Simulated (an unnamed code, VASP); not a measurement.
# LiSc3 in VASP and in the unnamed code

```xyz
4
Lattice="2.8460 0.0000 0.0000 -1.4230 2.4647 0.0000 0.0000 0.0000 9.1142" Properties=species:S:1:pos:R:3 pbc="T T T"
Li    0.0000    0.0000    4.5571
Sc    0.0000    0.0000    0.0000
Sc    1.4230    0.8216    6.8155
Sc    1.4230    0.8216    2.2987
```

Change from the starting cell: species swapped into the MgCd3 type (P-6m2, No. 187).

Alike in both runs: task relaxation of cell and atoms; functional PBE; k mesh 8 × 8 × 2; occupations gaussian, width 0.2 eV; no spin polarisation.

|  | VASP | unnamed code |
| --- | --- | --- |
| version | VASP 6.6.1 | unnamed code |
| potentials or method | VASP PAW PBE potentials, release 64 (Li_sv, Sc_sv), cutoff 600 eV | scalar-relativistic, plane waves, PAW |
| valence electrons in the cell | 36 | 36 |

|  | VASP | unnamed code | unnamed code less VASP |
| --- | --- | --- | --- |
| gap on the k mesh at the Fermi level, each at its own relaxed structure (eV) | none | none | - |
| relaxed volume (Å³/atom) | 23.73 | 23.72 | -0.009 |
| relaxed length of the cell vector where the two differ most in proportion (Å) | 10.185 | 10.286 | +0.1012 |

A gap of «none» marks a metal or a gap that the smearing closes.

Noted on VASP's run: the cutoff is under 1.25 times that of the potentials, so the pressure is a little rough; the volume moved by over 15 %.

Run times:

- unnamed code: 18 s of wall time on 1 thread of an Intel Xeon at 2.7 GHz, started by `dft run input.yaml --threads 1 --pin off --max-ram 2560MiB --backend cpu --events-out ev --progress --plain --runs-dir out`.

Each time is that of a single run on a host shared with other jobs, which can slow it. The unnamed code's time covers its whole relaxation, of 6 steps. The unnamed code was a development build. These times show the scale of the cost.
